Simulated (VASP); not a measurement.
# Mg3Se4 (P6/mmm) in VASP: a series of runs

Mg3Se4 is run at these levels: PBE; tasks: single point.

Program: VASP 6.6.1. These are calculated values, not measurements. Logs are shortened: lines on timing, memory, paths and dates and some standing lists are left out, and cuts for length are marked.

### 1 The cell of the first run

Symmetry: P6/mmm, No. 191, hexagonal system. Conventional cell: a = 5.787 Å, b = 5.787 Å, c = 10.396 Å, α = 90.00°, β = 90.00°, γ = 120.00°. Within 3.8 Å of Mg (site symmetry mmm) lie 2 Se at 2.89 Å and 4 Mg at 2.89 Å. Within 3.2 Å of Se (site symmetry 6mm) lie 2 Se at 2.40 to 2.80 Å. Se (site symmetry 6/mmm) has 2 Se at 2.40 Å within 3.2 Å. Within 3.7 Å of Se (site symmetry 6/mmm) lie 2 Se at 2.80 Å and 6 Mg at 2.89 Å.

The cell was generated, and may not be a known phase.

### 2 Single point, PBE

Input file INCAR:

```
PREC = Accurate
ENCUT = 600
EDIFF = 1E-6
ISMEAR = 0
SIGMA = 0.2
LREAL = F
LASPH = T
NELM = 120
ALGO = Normal
ISIF = 2
LWAVE = F
LCHARG = F
GGA = PE
NBANDS = 24
GGA_COMPAT = F
```

Input file KPOINTS:

```
Automatic mesh
0
Gamma
  4 4 2
```

Input file POSCAR:

```
Mg3Se4
1.0
    5.7871755731      0.0000000000      0.0000000000
   -2.8935877866      5.0118410625      0.0000000000
    0.0000000000      0.0000000000     10.3958512433
Mg Se
3 4
Direct
    0.5000000000      0.0000000000      0.5000000000
    0.0000000000      0.5000000000      0.5000000000
    0.5000000000      0.5000000000      0.5000000000
    0.0000000000      0.0000000000      0.7695929211
    0.0000000000      0.0000000000      0.2304070789
    0.0000000000      0.0000000000      0.0000000000
    0.0000000000      0.0000000000      0.5000000000
```

Potentials or basis: VASP PAW PBE potentials, release 64 (Mg, Se).

On the command line:

```console
$ cat potpaw_PBE.64/Mg/POTCAR potpaw_PBE.64/Se/POTCAR > POTCAR
$ mpirun -np 1 vasp_std > vasp.out
```

OUTCAR:

```text
PREC = Accurate
   ENCUT = 600
   EDIFF = 1E-6
   ISMEAR = 0
   LREAL = F
   LASPH = T
   NELM = 120
   ISIF = 2
   GGA = PE

 ion  position               nearest neighbor table
   1  0.500  0.000  0.500-   7 2.89   7 2.89   2 2.89   2 2.89   3 2.89   3 2.89
   2  0.000  0.500  0.500-   3 2.89   3 2.89   1 2.89   1 2.89   7 2.89   7 2.89
   3  0.500  0.500  0.500-   2 2.89   2 2.89   7 2.89   7 2.89   1 2.89   1 2.89
   4  0.000  0.000  0.770-   6 2.40
   5  0.000  0.000  0.230-   6 2.40
   6  0.000  0.000  0.000-   4 2.40   5 2.40
   7  0.000  0.000  0.500-   1 2.89   1 2.89   3 2.89   3 2.89   2 2.89   2 2.89

  LATTYP: Found a hexagonal cell.
 ALAT       =     5.7871755731
 C/A-ratio  =     1.7963600917

  Lattice vectors:

 A1 = (   5.7871755731,   0.0000000000,   0.0000000000)
 A2 = (  -2.8935877866,   5.0118410625,   0.0000000000)
 A3 = (   0.0000000000,   0.0000000000,  10.3958512433)

Analysis of symmetry for initial positions (statically):
=====================================================================
 Subroutine PRICEL returns:
 Original cell was already a primitive cell.

 Routine SETGRP: Setting up the symmetry group for a
 hexagonal supercell.

 Subroutine GETGRP returns: Found 24 space group operations
 (whereof 24 operations were pure point group operations)
 out of a pool of 24 trial point group operations.

The static configuration has the point symmetry D_6h.

Analysis of symmetry for dynamics (positions and initial velocities):
=====================================================================
 Subroutine PRICEL returns:
 Original cell was already a primitive cell.

 Routine SETGRP: Setting up the symmetry group for a
 hexagonal supercell.

 Subroutine GETGRP returns: Found 24 space group operations
 (whereof 24 operations were pure point group operations)
 out of a pool of 24 trial point group operations.

The dynamic configuration has the point symmetry D_6h.

 Subroutine INISYM returns: Found 24 space group operations
 (whereof 24 operations are pure point group operations),
 and found     1 'primitive' translations

----------------------------------------------------------------------------------------

                                     Primitive cell

  volume of cell :     301.5255

[... 81 lines left out ...]
   EDIFF  = 0.1E-05   stopping-criterion for ELM
   LREAL  =      F    real-space projection
   EDIFFG = 0.1E-04   stopping-criterion for IOM
   NSW    =      0    number of steps for IOM
   IBRION =     -1    ionic relax: 0-MD 1-quasi-New 2-CG
   NFREE  =      0    steps in history (QN), initial steepest desc. (CG)
   ISIF   =      2    stress and relaxation
   ISYM   =      2    0-nonsym 1-usesym 2-fastsym
   POTIM  = 0.5000    time-step for ionic-motion
   TEBEG  =    0.0;   TEEND  =   0.0 temperature during run
   PSTRESS=    0.0 pullay stress
   NELECT =      30.0000    total number of electrons
   NUPDOWN=      -1.0000    fix difference up-down
   EMIN   =  10.00;   EMAX   =-10.00  energy-range for DOS
   EFERMI =   0.00;   METHOD = LEGACY
   ISMEAR =     0;   SIGMA  =   0.20  broadening in eV -4-tet -1-fermi 0-gaus
   EFERMI_NEDOS =   21; number of points for ismear=-14 and -15
   IALGO  =     38    algorithm
   IMIX   =      4    mixing-type and parameters
     AMIX     =   0.40;   BMIX     =  1.00
     AMIX_MAG =   1.60;   BMIX_MAG =  1.00
  volume/ion in A,a.u.               =      43.08       290.68
  Fermi-wavevector in a.u.,A,eV,Ry     =   0.758590  1.433528  7.829597  0.575459
  Thomas-Fermi vector in A             =   1.857195
   LORBIT       =      0    0 simple, 1 ext, 2 COOP (PROOUT), +10 PAW based schemes
   GGA     = PE    functional components
   LHFCALC =     F    Hartree Fock is set to
   AEXX    =    0.0000 exact exchange contribution
   IVDW    =     0    specifies the selected vdW correction
   LEPSILON=     F    determine dielectric tensor
   LRPA    =     F    only Hartree local field effects (RPA)
 non-spin polarized calculation
 Gauss-broadening in eV      SIGMA  =   0.20
  energy-cutoff  :      600.00
  volume of cell :      301.53
 maximum number of plane-waves:     10084
 NGX is ok and might be reduce to    48

 number of electron      30.0000002 magnetization

 Free energy of the ion-electron system (eV)
  ---------------------------------------------------
  ext. energy  EPLUGINS =         0.00000000
  ---------------------------------------------------
  free energy    TOTEN  =       -16.97800993 eV

  energy without entropy =      -16.85038236  energy(sigma->0) =      -16.91419615

 E-fermi :  -0.6414     XC(G=0):  -6.2480

 val. band max:       -0.7222536894   @ k =   0.2500   0.2500   0.5000
 cond. band min:      -0.6203845797   @ k =   0.5000   0.0000   0.5000
 fundamental gap:      0.1018691096
 Fermi energy:        -0.6414347163

 k-point     1 :       0.0000    0.0000    0.0000
  band No.  band energies     occupation
      1     -14.6316      2.00000
      2     -13.7362      2.00000
      3     -12.9950      2.00000
      4     -10.8016      2.00000
      5      -5.9756      2.00000
      6      -4.4481      2.00000
[... 205 lines left out ...]
     23       4.2706      0.00000
     24       4.4862      0.00000

------------------------ aborting loop because EDIFF is reached ----------------------------------------

  FORCE on cell =-STRESS in cart. coord.  units (eV):
  Direction    XX          YY          ZZ          XY          YZ          ZX
  --------------------------------------------------------------------------------------
  -------------------------------------------------------------------------------------
  Total        0.2840907      0.2840907      1.2933842     -0.0000000      0.0000000     -0.0000000
  in kB        1.5095364      1.5095364      6.8724901     -0.0000000      0.0000000     -0.0000000
  external PRESSURE =       3.2971876 kB  Pullay stress =       0.0000000 kB

 VOLUME and BASIS-vectors are now :
 -----------------------------------------------------------------------------
  energy-cutoff  :      600.00
  volume of cell :      301.53
      direct lattice vectors                 reciprocal lattice vectors
     5.787175573  0.000000000  0.000000000     0.172795863  0.099763738  0.000000000
    -2.893587787  5.011841063  0.000000000     0.000000000  0.199527477  0.000000000
     0.000000000  0.000000000 10.395851243     0.000000000  0.000000000  0.096192219

 POSITION                                       TOTAL-FORCE (eV/Angst)
 -----------------------------------------------------------------------------------
      2.89359      0.00000      5.19793        -0.000000      0.000000      0.000000
     -1.44679      2.50592      5.19793        -0.000000      0.000000      0.000000
      1.44679      2.50592      5.19793        -0.000000      0.000000      0.000000
      0.00000      0.00000      8.00057         0.000000     -0.000000      0.027372
      0.00000      0.00000      2.39528        -0.000000      0.000000     -0.027372
      0.00000      0.00000      0.00000        -0.000000      0.000000      0.000000
      0.00000      0.00000      5.19793        -0.000000      0.000000      0.000000
 -----------------------------------------------------------------------------------
    total drift:                                0.000000      0.000000     -0.000000

  FREE ENERGIE OF THE ION-ELECTRON SYSTEM (eV)
  ---------------------------------------------------
  free  energy   TOTEN  =       -16.9780099338 eV

  energy  without entropy=      -16.8503823617  energy(sigma->0) =      -16.91419615
```

OSZICAR:

```text
N       E                     dE             d eps       ncg     rms          rms(c)
DAV:   1     0.147693916972E+03    0.14769E+03   -0.10705E+04   384   0.106E+03
DAV:   2     0.179057122524E+01   -0.14590E+03   -0.13609E+03   536   0.151E+02
DAV:   3    -0.170525250091E+02   -0.18843E+02   -0.18369E+02   472   0.562E+01
DAV:   4    -0.175346097333E+02   -0.48208E+00   -0.47884E+00   472   0.105E+01
DAV:   5    -0.175439836086E+02   -0.93739E-02   -0.93699E-02   512   0.143E+00    0.686E+00
DAV:   6    -0.170255113345E+02    0.51847E+00   -0.17729E+00   424   0.318E+00    0.409E+00
DAV:   7    -0.169904950896E+02    0.35016E-01   -0.26592E-01   472   0.190E+00    0.185E+00
DAV:   8    -0.169791297101E+02    0.11365E-01   -0.65659E-02   504   0.116E+00    0.541E-01
DAV:   9    -0.169769990304E+02    0.21307E-02   -0.13281E-02   456   0.542E-01    0.178E-01
DAV:  10    -0.169774640403E+02   -0.46501E-03   -0.20282E-03   464   0.203E-01    0.996E-02
DAV:  11    -0.169778425258E+02   -0.37849E-03   -0.43829E-04   400   0.911E-02    0.437E-02
DAV:  12    -0.169779972187E+02   -0.15469E-03   -0.24505E-04   448   0.647E-02    0.127E-02
DAV:  13    -0.169780057367E+02   -0.85181E-05   -0.31510E-05   496   0.250E-02    0.768E-03
DAV:  14    -0.169780092899E+02   -0.35532E-05   -0.96419E-06   424   0.143E-02    0.371E-03
DAV:  15    -0.169780099338E+02   -0.64391E-06   -0.11824E-06   336   0.541E-03
   1 F= -.16978010E+02 E0= -.16914196E+02  d E =-.127628E+00
```

stdout:

```text
POSCAR found type information on POSCAR MgSe
 POSCAR found :  2 types and       7 ions
 scaLAPACK will be used
 LDA part: xc-table for (Slater+PW92), standard interpolation
 POSCAR, INCAR and KPOINTS ok, starting setup
 FFT: planning ... GRIDC
 FFT: planning ... GRID_SOFT
 FFT: planning ... GRID
 WAVECAR not read
 entering main loop
```

Wall time 74 s (1 thread of Intel Xeon (Emerald Rapids), shared host); peak memory 0.44 GiB.

Results:

```yaml
Free_energy: -16.9780 eV
Pressure: 0.3 GPa
Largest_force: 0.027 eV/Å
Band_gap_on_the_k_mesh: zero (bands 15 and 16 overlap by 0.18 eV)
```

Forces in eV/Å, atoms in the order of the input:
```
Mg   0.000  0.000  0.000
Mg   0.000  0.000  0.000
Mg   0.000  0.000  0.000
Se   0.000  0.000  0.027
Se   0.000  0.000 -0.027
Se   0.000  0.000  0.000
Se   0.000  0.000  0.000
```

Caveat: semilocal functionals underestimate gaps, and a narrow one can read as zero.

### 3 Single point, PBE

This run uses another cell than the first one, of 22.13 Å³/atom.

Input file INCAR:

```
  PREC = Accurate
  ENCUT = 600
  EDIFF = 1E-6
  ISMEAR = 0
  SIGMA = 0.2
  LREAL = F
  LASPH = T
  NELM = 120
  ALGO = Normal
  ISIF = 2
  LWAVE = F
  LCHARG = F
  GGA = PE
  NBANDS = 24
  GGA_COMPAT = F
```

Input file KPOINTS:

```
regular mesh
0
Gamma
  4 4 3
```

Input file POSCAR:

```
Mg3Se4
1.0
    6.1668466159     -0.0000000033      0.0000000000
   -3.0834233051      5.3406458322      0.0000000000
    0.0000000000      0.0000000000      4.7039823237
Mg Se
3 4
Direct
    0.3333333333      0.6666666667      0.5000000000
    0.6666666667      0.3333333333      0.5000000000
    0.0000000000      0.0000000000      0.0000000000
    0.5000000000      0.0000000000      0.0000000000
    0.0000000000      0.5000000000      0.0000000000
    0.5000000000      0.5000000000      0.0000000000
    0.0000000000      0.0000000000      0.5000000000
```

Potentials or basis: VASP PAW PBE potentials, release 64 (Mg, Se).

On the command line:

```console
$ cat potpaw_PBE.64/Mg/POTCAR potpaw_PBE.64/Se/POTCAR > POTCAR
$ mpirun -np 1 vasp_std > vasp.out
```

Wall time 43 s (1 thread of Intel Xeon (Emerald Rapids), shared host); peak memory 0.31 GiB.

Results (log left out):

| Item | Value |
| --- | --- |
| Free energy | -22.2140 eV |
| Pressure | 0.2 GPa |
| Band gap on the k mesh | zero (bands 15 and 16 overlap by 0.57 eV) |

Stress tensor (GPa, compression positive):
```
0.31 0.00 0.00
0.00 0.31 0.00
0.00 0.00 0.09
```

Levels at points of the mesh, in eV from the Fermi level:
| k point | band 13 | band 14 | band 15 | band 16 | band 17 | band 18 |
| --- | --- | --- | --- | --- | --- | --- |
| (0.00, 0.00, 0.00) | -1.04 | -1.04 | 0.54 | 1.26 | 1.26 | 1.41 |
| (0.50, 0.00, 0.00) | -2.23 | -1.99 | -0.79 | 0.39 | 0.93 | 1.06 |

Caveat: the k points lie up to 0.45 Å⁻¹ apart, too coarse for converged energies and pressures of a metal; semilocal functionals underestimate gaps, and a narrow one can read as zero.

The gap in the log of VASP goes by the Fermi energy; the results here count the filled bands.